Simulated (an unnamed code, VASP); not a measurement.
**SnSe in VASP and in the unnamed code**

POSCAR

```
SnSe
1.0
    4.2853274191      0.0000000000      0.0000000000
    0.0000000000      4.2853274191      0.0000000000
    0.0000000000      0.0000000000     10.9906921300
Sn Se
2 2
Direct
    0.0000000000      0.5000000000      0.6277708900
    0.5000000000      0.0000000000      0.3722291100
    0.0000000000      0.5000000000      0.3839605100
    0.5000000000      0.0000000000      0.6160394900
```

The input INCAR.step1:

```
SYSTEM = SnSe
PREC = Accurate
ENCUT = 520
EDIFF = 1E-5
ISMEAR = -1
SIGMA = 0.05
LREAL = .False.
LASPH = .True.
NELM = 100
ALGO = Normal
ISIF = 2
LWAVE = .True.
GGA = PE
NBANDS = 28
```

Contents of INCAR.step2:

```
SYSTEM = SnSe
PREC = Accurate
ENCUT = 520
EDIFF = 1E-6
ISMEAR = -1
SIGMA = 0.05
LREAL = .False.
LASPH = .True.
NELM = 100
ALGO = Normal
ISIF = 2
LWAVE = .False.
LCHARG = .True.
GGA = PE
LHFCALC = .True.
AEXX = 0.25
HFSCREEN = 0.2
PRECFOCK = Normal
LELF = .True.
LVHAR = .True.
ISTART = 1
NBANDS = 28
```

Contents of KPOINTS:

```
Automatic mesh
0
Gamma
  3 3 2
  0 0 0
```

input.yaml

```yaml
crystal:
  lattice:
    - [4.2853274191, 0.0, 0.0]
    - [0.0, 4.2853274191, 0.0]
    - [0.0, 0.0, 10.99069213]
  atoms:
    - { symbol: Sn, position: [0.0, 0.5, 0.62777089] }
    - { symbol: Sn, position: [0.5, 0.0, 0.37222911] }
    - { symbol: Se, position: [0.0, 0.5, 0.38396051] }
    - { symbol: Se, position: [0.5, 0.0, 0.61603949] }
hamiltonian:
  xc: { exchange: pbe, correlation: pbe, exx: { coeff: 0.25, omega: 0.2 } }
  pseudopotentials: { kind: paw }
kpoints:
  mp_grid: { grid: [3, 3, 2] }
scf:
  occupations: { method: fermi_dirac, width: 0.05 }
output:
  forces: true
  stress: true
  eigenvalues: true
```

Alike in both runs: task single point; functional PBE-based screened hybrid with a share of 0.25 of exact exchange and HFSCREEN = 0.2; k mesh 3 × 3 × 2; occupations fermi-dirac, width 0.05 eV; no spin polarisation.

```csv
,VASP,unnamed code
version,VASP 6.6.1,unnamed code
potentials or method,"VASP PAW PBE potentials, release 64 (Sn_d, Se)",unnamed-code PAW
plane-wave cutoff (eV),520,420
valence electrons in the cell,40,60
```

```csv
,VASP,unnamed code,unnamed code less VASP
gap on the k mesh at the Fermi level (eV),2.03,2.02,-0.007
least direct gap on the mesh (eV),2.03,2.02,-0.007
rms of the force components (eV/Å),0.150,0.148,-0.0011
```

VASP's potentials were made for PBE, not for PBE-based screened hybrid. Atom by atom the forces differ by 0.002 eV/Å (rms over components). With one functional, cell and mesh, what is left measures potentials, basis and numerics. VASP's potentials hold 40 valence electrons a cell and the unnamed code's 60, so a difference there can come from the potentials and not from the codes.

The k mesh is coarse, so the values compare programs but aren't converged. Noted on the unnamed code's run: odd divisions of the mesh miss points on the zone boundary, where band edges often lie, so the gap on the mesh can be too wide.

How long it took:

- unnamed code: 20 s of wall time on 2 threads of an Intel Xeon 6975P-C (Granite Rapids), started by `dft run input.yaml --threads 2 --pin off --max-ram 5632MiB --backend cpu --events-out ev --progress --plain --runs-dir out`.

Each time is that of a single run on a host shared with other jobs, which can slow it. A run may also have computed things that aren't shown. The unnamed code was a development build. These times show the scale of the cost.
